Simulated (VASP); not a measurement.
# TiC (Fm-3m) in VASP: further runs

The runs below take TiC through single point, with PBE.

All numbers are computed with VASP 6.6.1; they aren't measurements. Logs are shortened: lines on timing, memory, paths and dates and some standing lists are left out, and cuts for length are marked.

**1. The cell of the first run**

Symmetry: Fm-3m, No. 225, cubic system. Conventional cell: a = 4.319 Å, b = 4.319 Å, c = 4.319 Å, α = 90.00°, β = 90.00°, γ = 90.00°. Ti (site symmetry m-3m) has 6 C at 2.16 Å within 2.9 Å. Within 2.9 Å of C (site symmetry m-3m) lie 6 Ti at 2.16 Å.

**2. Single point, PBE**

File INCAR:

```
PREC = Accurate ; ENCUT = 600
EDIFF = 1E-6 ; ISMEAR = -1
SIGMA = 0.05 ; LREAL = F
LASPH = T ; NELM = 120
ALGO = Normal ; ISIF = 2
LWAVE = F ; LCHARG = F
GGA = PE ; NBANDS = 15
GGA_COMPAT = F
```

File KPOINTS:

```
regular mesh
0
Gamma
  13 13 13
```

File POSCAR:

```
TiC
1.0
    0.0000000000      2.1593000000      2.1593000000
    2.1593000000      0.0000000000      2.1593000000
    2.1593000000      2.1593000000      0.0000000000
Ti C
1 1
Direct
    0.0000000000      0.0000000000      0.0000000000
    0.5000000000      0.5000000000      0.5000000000
```

Potentials or basis: VASP PAW PBE potentials, release 64 (Ti_sv, C).

On the command line:

```bash
$ cat potpaw_PBE.64/Ti_sv/POTCAR potpaw_PBE.64/C/POTCAR > POTCAR
$ mpirun -np 1 vasp_std > vasp.out
```

OUTCAR:

```text
PREC = Accurate
   ENCUT = 600
   EDIFF = 1E-6
   ISMEAR = -1
   LREAL = F
   LASPH = T
   NELM = 120
   ISIF = 2
   GGA = PE

 ion  position               nearest neighbor table
   1  0.000  0.000  0.000-   2 2.16   2 2.16   2 2.16   2 2.16   2 2.16   2 2.16
   2  0.500  0.500  0.500-   1 2.16   1 2.16   1 2.16   1 2.16   1 2.16   1 2.16

  LATTYP: Found a face centered cubic cell.
 ALAT       =     4.3186000000

  Lattice vectors:

 A1 = (   0.0000000000,   2.1593000000,   2.1593000000)
 A2 = (   2.1593000000,   0.0000000000,   2.1593000000)
 A3 = (   2.1593000000,   2.1593000000,   0.0000000000)

Analysis of symmetry for initial positions (statically):
=====================================================================
 Subroutine PRICEL returns:
 Original cell was already a primitive cell.

 Routine SETGRP: Setting up the symmetry group for a
 face centered cubic supercell.

 Subroutine GETGRP returns: Found 48 space group operations
 (whereof 48 operations were pure point group operations)
 out of a pool of 48 trial point group operations.

The static configuration has the point symmetry O_h .

Analysis of symmetry for dynamics (positions and initial velocities):
=====================================================================
 Subroutine PRICEL returns:
 Original cell was already a primitive cell.

 Routine SETGRP: Setting up the symmetry group for a
 face centered cubic supercell.

 Subroutine GETGRP returns: Found 48 space group operations
 (whereof 48 operations were pure point group operations)
 out of a pool of 48 trial point group operations.

The dynamic configuration has the point symmetry O_h .

 Subroutine INISYM returns: Found 48 space group operations
 (whereof 48 operations are pure point group operations),
 and found     1 'primitive' translations

----------------------------------------------------------------------------------------

                                     Primitive cell

  volume of cell :      20.1358

  direct lattice vectors                    reciprocal lattice vectors
     0.000000000  2.159300000  2.159300000    -0.231556523  0.231556523  0.231556523
     2.159300000  0.000000000  2.159300000     0.231556523 -0.231556523  0.231556523
     2.159300000  2.159300000  0.000000000     0.231556523  0.231556523 -0.231556523

  length of vectors
     3.053711345  3.053711345  3.053711345     0.401067663  0.401067663  0.401067663

  position of ions in fractional coordinates (direct lattice)
     0.000000000  0.000000000  0.000000000
     0.500000000  0.500000000  0.500000000

  ion indices of the primitive-cell ions
   primitive index   ion index
                 1           1
                 2           2

----------------------------------------------------------------------------------------

 KPOINTS: regular mesh

Automatic generation of k-mesh.
 Grid dimensions read from file:
 generate k-points for:   13   13   13

 Generating k-lattice:

  Cartesian coordinates                     Fractional coordinates (reciprocal lattice)
    -0.017812040  0.017812040  0.017812040     0.076923077  0.000000000  0.000000000
     0.017812040 -0.017812040  0.017812040     0.000000000  0.076923077  0.000000000
     0.017812040  0.017812040 -0.017812040     0.000000000  0.000000000  0.076923077

  Length of vectors
     0.030851359  0.030851359  0.030851359

  Shift w.r.t. Gamma in fractional coordinates (k-lattice)
     0.000000000  0.000000000  0.000000000

 Subroutine IBZKPT returns following result:
 ===========================================

 Found     84 irreducible k-points:

 Following reciprocal coordinates:
            Coordinates               Weight
  0.000000  0.000000  0.000000      1.000000
  0.076923  0.000000  0.000000      8.000000
  0.153846  0.000000  0.000000      8.000000
  0.230769  0.000000  0.000000      8.000000
  0.307692  0.000000  0.000000      8.000000
  0.384615  0.000000  0.000000      8.000000
[... 16 lines left out ...]
  0.384615  0.153846  0.000000     24.000000
  0.461538  0.153846  0.000000     24.000000
 [... further k-points ...]
   k-points           NKPTS =     84   k-points in BZ     NKDIM =     84   number of bands    NBANDS=     15
   number of dos      NEDOS =    301   number of ions     NIONS =      2
   total plane-waves  NPLWV =  13824
   dimension x,y,z NGX =    24 NGY =   24 NGZ =   24
   dimension x,y,z NGXF=    48 NGYF=   48 NGZF=   48
   ions per type =               1   1
   NGX,Y,Z   is equivalent  to a cutoff of  13.07, 13.07, 13.07 a.u.
   NGXF,Y,Z  is equivalent  to a cutoff of  26.13, 26.13, 26.13 a.u.
 SYSTEM =  unknown system
   PREC   = accura    normal or accurate (medium, high low for compatibility)
   ISTART =      0    job   : 0-new  1-cont  2-samecut
   ICHARG =      2    charge: 1-file 2-atom 10-const
   ISPIN  =      1    spin polarized calculation?
   LNONCOLLINEAR =      F non collinear calculations
   LSORBIT =      F    spin-orbit coupling
   LASPH  =      T    aspherical Exc in radial PAW
   ENCUT  =  600.0 eV  44.10 Ry    6.64 a.u.   6.10  6.10  6.10*2*pi/ulx,y,z
   NELM   =    120;   NELMIN=  2; NELMDL= -5     # of ELM steps
   EDIFF  = 0.1E-05   stopping-criterion for ELM
   LREAL  =      F    real-space projection
   EDIFFG = 0.1E-04   stopping-criterion for IOM
   NSW    =      0    number of steps for IOM
   IBRION =     -1    ionic relax: 0-MD 1-quasi-New 2-CG
   NFREE  =      0    steps in history (QN), initial steepest desc. (CG)
   ISIF   =      2    stress and relaxation
   ISYM   =      2    0-nonsym 1-usesym 2-fastsym
   POTIM  = 0.5000    time-step for ionic-motion
   TEBEG  =    0.0;   TEEND  =   0.0 temperature during run
   PSTRESS=    0.0 pullay stress
   NELECT =      16.0000    total number of electrons
   NUPDOWN=      -1.0000    fix difference up-down
   EMIN   =  10.00;   EMAX   =-10.00  energy-range for DOS
   EFERMI =   0.00;   METHOD = LEGACY
   ISMEAR =    -1;   SIGMA  =   0.05  broadening in eV -4-tet -1-fermi 0-gaus
   EFERMI_NEDOS =   21; number of points for ismear=-14 and -15
   IALGO  =     38    algorithm
   IMIX   =      4    mixing-type and parameters
     AMIX     =   0.40;   BMIX     =  1.00
     AMIX_MAG =   1.60;   BMIX_MAG =  1.00
  volume/ion in A,a.u.               =      10.07        67.94
  Fermi-wavevector in a.u.,A,eV,Ry     =   1.516323  2.865436 31.283015  2.299237
  Thomas-Fermi vector in A             =   2.625728
   LORBIT       =      0    0 simple, 1 ext, 2 COOP (PROOUT), +10 PAW based schemes
   GGA     = PE    functional components
   LHFCALC =     F    Hartree Fock is set to
   AEXX    =    0.0000 exact exchange contribution
   IVDW    =     0    specifies the selected vdW correction
   LEPSILON=     F    determine dielectric tensor
   LRPA    =     F    only Hartree local field effects (RPA)
 non-spin polarized calculation
  energy-cutoff  :      600.00
  volume of cell :       20.14
 maximum number of plane-waves:       686
   NGX = 13   NGY = 13   NGZ = 13

 number of electron      16.0000002 magnetization

 Free energy of the ion-electron system (eV)
  ---------------------------------------------------
  ext. energy  EPLUGINS =         0.00000000
  ---------------------------------------------------
  free energy    TOTEN  =       -18.70929403 eV

  energy without entropy =      -18.70687229  energy(sigma->0) =      -18.70808316

 E-fermi :   9.5345     XC(G=0): -12.7437

 val. band max:        9.4623838183   @ k =   0.4615   0.4615   0.0000
 cond. band min:       9.5629863229   @ k =   0.3846   0.3077   0.0000
 fundamental gap:      0.1006025046
 Fermi energy:         9.5345345532

 k-point     1 :       0.0000    0.0000    0.0000
  band No.  band energies     occupation
      1     -47.0468      2.00000
      2     -23.0666      2.00000
      3     -23.0666      2.00000
      4     -23.0666      2.00000
      5      -2.9203      2.00000
      6      10.2136      0.00000
      7      10.2136      0.00000
      8      10.2136      0.00000
      9      11.2068      0.00000
     10      11.2068      0.00000
     11      11.2068      0.00000
     12      11.2485      0.00000
     13      11.2485      0.00000
     14      20.1319      0.00000
     15      23.5851      0.00000

 k-point     2 :       0.0769    0.0000    0.0000
  band No.  band energies     occupation
      1     -47.0425      2.00000
      2     -23.0971      2.00000
      3     -23.0695      2.00000
      4     -23.0695      2.00000
      5      -2.7854      2.00000
      6       9.5837      0.54409
      7       9.8457      0.00396
      8       9.8457      0.00396
      9      10.5319      0.00000
     10      10.5319      0.00000
     11      11.5306      0.00000
     12      12.4882      0.00000
     13      12.4882      0.00000
     14      20.3682      0.00000
     15      23.6393      0.00000

 k-point     3 :       0.1538    0.0000    0.0000
  band No.  band energies     occupation
      1     -47.0305      2.00000
      2     -23.1808      2.00000
      3     -23.0773      2.00000
      4     -23.0773      2.00000
      5      -2.3928      2.00000
      6       8.4162      2.00000
      7       8.8633      2.00000
      8       8.8633      2.00000
      9      10.7522      0.00000
     10      10.7522      0.00000
     11      11.9218      0.00000
     12      13.8140      0.00000
     13      13.8140      0.00000
     14      20.8572      0.00000
     15      23.6463      0.00000

 k-point     4 :       0.2308    0.0000    0.0000
  band No.  band energies     occupation
      1     -47.0136      2.00000
      2     -23.2969      2.00000
      3     -23.0884      2.00000
      4     -23.0884      2.00000
      5      -1.7798      2.00000
      6       7.1007      2.00000
      7       7.9949      2.00000
      8       7.9949      2.00000
      9      11.1760      0.00000
     10      11.1760      0.00000
     11      12.2788      0.00000
     12      15.1050      0.00000
     13      15.1050      0.00000
     14      20.8563      0.00000
     15      23.8353      0.00000
[... 307 lines left out ...]
 k-point    22 :       0.3077    0.1538    0.0000
  band No.  band energies     occupation
      1     -46.9964      2.00000
      2     -23.3454      2.00000
      3     -23.1360      2.00000
      4     -23.1297      2.00000
      5      -1.2739      2.00000
      6       6.0787      2.00000
      7       7.6878      2.00000
      8       8.2846      2.00000
      9      10.3816      0.00000
     10      11.9702      0.00000
     11      13.0669      0.00000
     12      14.2375      0.00000
     13      16.1553      0.00000
     14      21.7476      0.00000
     15      23.9754      0.00000

 k-point    23 :       0.3846    0.1538    0.0000
  band No.  band energies     occupation
      1     -46.9807      2.00000
      2     -23.4405      2.00000
      3     -23.1496      2.00000
      4     -23.1447      2.00000
      5      -0.6076      2.00000
      6       5.3246      2.00000
      7       7.0012      2.00000
      8       7.6577      2.00000
      9      10.9339      0.00000
     10      12.3641      0.00000
     11      13.2690      0.00000
     12      15.1902      0.00000
     13      16.7544      0.00000
     14      20.8908      0.00000
     15      24.5703      0.00000

 k-point    24 :       0.4615    0.1538    0.0000
  band No.  band energies     occupation
      1     -46.9690      2.00000
      2     -23.5093      2.00000
      3     -23.1715      2.00000
      4     -23.1456      2.00000
      5       0.0263      2.00000
      6       4.6111      2.00000
      7       6.6262      2.00000
      8       7.1752      2.00000
      9      11.5356      0.00000
     10      12.5736      0.00000
     11      13.4324      0.00000
     12      16.1176      0.00000
     13      16.8725      0.00000
     14      20.0640      0.00000
     15      24.3861      0.00000

 [... further k-points ...]
[... 5 lines left out ...]
  --------------------------------------------------------------------------------------
  -------------------------------------------------------------------------------------
  Total        0.3308003      0.3308003      0.3308003      0.0000000      0.0000000     -0.0000000
  in kB       26.3213091     26.3213091     26.3213091      0.0000000      0.0000000     -0.0000000
  external PRESSURE =      26.3213091 kB  Pullay stress =       0.0000000 kB

 VOLUME and BASIS-vectors are now :
 -----------------------------------------------------------------------------
  energy-cutoff  :      600.00
  volume of cell :       20.14
      direct lattice vectors                 reciprocal lattice vectors
     0.000000000  2.159300000  2.159300000    -0.231556523  0.231556523  0.231556523
     2.159300000  0.000000000  2.159300000     0.231556523 -0.231556523  0.231556523
     2.159300000  2.159300000  0.000000000     0.231556523  0.231556523 -0.231556523

 POSITION                                       TOTAL-FORCE (eV/Angst)
 -----------------------------------------------------------------------------------
      0.00000      0.00000      0.00000         0.000000      0.000000     -0.000000
      2.15930      2.15930      2.15930        -0.000000     -0.000000      0.000000
 -----------------------------------------------------------------------------------
    total drift:                                0.000000     -0.000000     -0.000000

  FREE ENERGIE OF THE ION-ELECTRON SYSTEM (eV)
  ---------------------------------------------------
  free  energy   TOTEN  =       -18.7092940331 eV

  energy  without entropy=      -18.7068722928  energy(sigma->0) =      -18.70808316
```

Run time: 24 s. Hardware: 1 thread of Intel Xeon 8481C, shared host; peak memory 0.16 GiB.

What came out:

```yaml
Free_energy: -18.7093 eV
Pressure: 2.6 GPa
Band_gap_on_the_k_mesh: zero (bands 8 and 9 overlap by 1.08 eV)
```

**3. Single point, PBE**

File INCAR:

```
SYSTEM = TiC
PREC = Accurate
ENCUT = 600
EDIFF = 1E-6
ISMEAR = -1
SIGMA = 0.25
LREAL = .False.
LASPH = .True.
NELM = 120
ALGO = Normal
ISIF = 2
LWAVE = .False.
LCHARG = .True.
GGA = PE
LELF = .True.
LVHAR = .True.
NBANDS = 15
GGA_COMPAT = .False.
```

File KPOINTS:

```
Automatic mesh
0
Gamma
  13 13 13
  0 0 0
```

POSCAR is that of step 2.

Potentials or basis: VASP PAW PBE potentials, release 64 (Ti_sv, C).

On the command line:

```bash
$ cat potpaw_PBE.64/Ti_sv/POTCAR potpaw_PBE.64/C/POTCAR > POTCAR
$ mpirun -np 1 vasp_std > vasp.out
```

It took 17 s on 1 thread of Intel Xeon 8481C, shared host; peak memory 0.16 GiB.

Results (log left out):

- Free energy: -18.7435 eV
- Pressure: 2.9 GPa
- Band gap on the k mesh: zero (bands 8 and 9 overlap by 1.09 eV)

Levels at points of the mesh, in eV from the Fermi level:
```tsv
k point	band 6	band 7	band 8	band 9	band 10	band 11
(0.00, 0.00, 0.00)	0.71	0.71	0.71	1.69	1.69	1.69
```

Caveat: so wide a smearing shifts energies and pressures.

The gap in the log of VASP goes by the Fermi energy; the results here count the filled bands.